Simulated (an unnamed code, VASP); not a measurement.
## CaB3F4: VASP beside the unnamed code

The input INCAR:

```
  PREC = Accurate
  ENCUT = 600
  EDIFF = 1E-6
  ISMEAR = 0
  SIGMA = 0.1
  LREAL = F
  LASPH = T
  NELM = 100
  ALGO = Normal
  ISIF = 3
  LWAVE = F
  LCHARG = F
  GGA = PE
  IBRION = 2
  NSW = 90
  EDIFFG = -0.04
```

File KPOINTS:

```
Automatic mesh
0
Gamma
  4 4 4
```

Contents of POSCAR:

```
CaB3F4
1.0
   -2.6758657300      2.6758657300      2.6758657300
    2.6758657300     -2.6758657300      2.6758657300
    2.6758657300      2.6758657300     -2.6758657300
Ca B F
1 3 4
Direct
    0.0000000000      0.0000000000      0.0000000000
    0.5000000000      0.5000000000      0.0000000000
    0.5000000000      0.0000000000      0.5000000000
    0.0000000000      0.5000000000      0.5000000000
    0.5000000000      0.5000000000      0.5000000000
    0.0000000000      0.0000000000      0.5000000000
    0.0000000000      0.5000000000      0.0000000000
    0.5000000000      0.0000000000      0.0000000000
```

Input for the unnamed code:

```yaml
crystal:
  lattice:
    - [-2.67586573, 2.67586573, 2.67586573]
    - [2.67586573, -2.67586573, 2.67586573]
    - [2.67586573, 2.67586573, -2.67586573]
  atoms:
    - { symbol: Ca, position: [0.0, 0.0, 0.0] }
    - { symbol: B, position: [0.5, 0.5, 0.0] }
    - { symbol: B, position: [0.5, 0.0, 0.5] }
    - { symbol: B, position: [0.0, 0.5, 0.5] }
    - { symbol: F, position: [0.5, 0.5, 0.5] }
    - { symbol: F, position: [0.0, 0.0, 0.5] }
    - { symbol: F, position: [0.0, 0.5, 0.0] }
    - { symbol: F, position: [0.5, 0.0, 0.0] }
basis:
  ecutwfc: 420
kpoints:
  mp_grid: { grid: [4, 4, 4] }
hamiltonian:
  xc: pbe
scf:
  occupations: { method: gaussian, width: 0.1 }
  lower_state_search: "off"
output:
  forces: true
  stress: true
  eigenvalues: true
relax:
  adjacent_minimum: "off"
  f_tol: 0.04
  max_steps: 70
  cell: { stress_tol: 0.4 }
```

Alike in both runs: task relaxation of cell and atoms; functional PBE; k mesh 4 × 4 × 4; occupations gaussian, width 0.1 eV; no spin polarisation.

```csv
,VASP,unnamed code
version,VASP 6.6.1,unnamed code
potentials or method,"VASP PAW PBE potentials, release 64 (Ca_sv, B, F), cutoff 600 eV","scalar-relativistic, plane waves, PAW"
valence electrons in the cell,47,47
```

|  | VASP | unnamed code | unnamed code less VASP |
| --- | --- | --- | --- |
| gap on the k mesh at the Fermi level, each at its own relaxed structure (eV) | none | none | - |
| relaxed volume (Å³/atom) | 12.12 | 12.09 | -0.030 |
| relaxed cell length with the largest relative difference (Å) | 5.013 | 5.009 | -0.0041 |

A gap of «none» marks a metal or a gap that the smearing closes.

The k mesh is coarse, so the values compare programs but aren't converged. Noted on VASP's run: the volume moved by over 15 %.

Run times:

- unnamed code: 15 s of wall time on 1 thread of an Arm Neoverse V1, started by `dft run input.yaml --threads 1 --pin off --max-ram 2048MiB --backend cpu --events-out ev --progress --plain --runs-dir out`.

Each time is that of a single run on a shared host, so it is rough. The unnamed code's time covers its whole relaxation, of 8 steps. The unnamed code was a development build. These times show the scale of the cost.
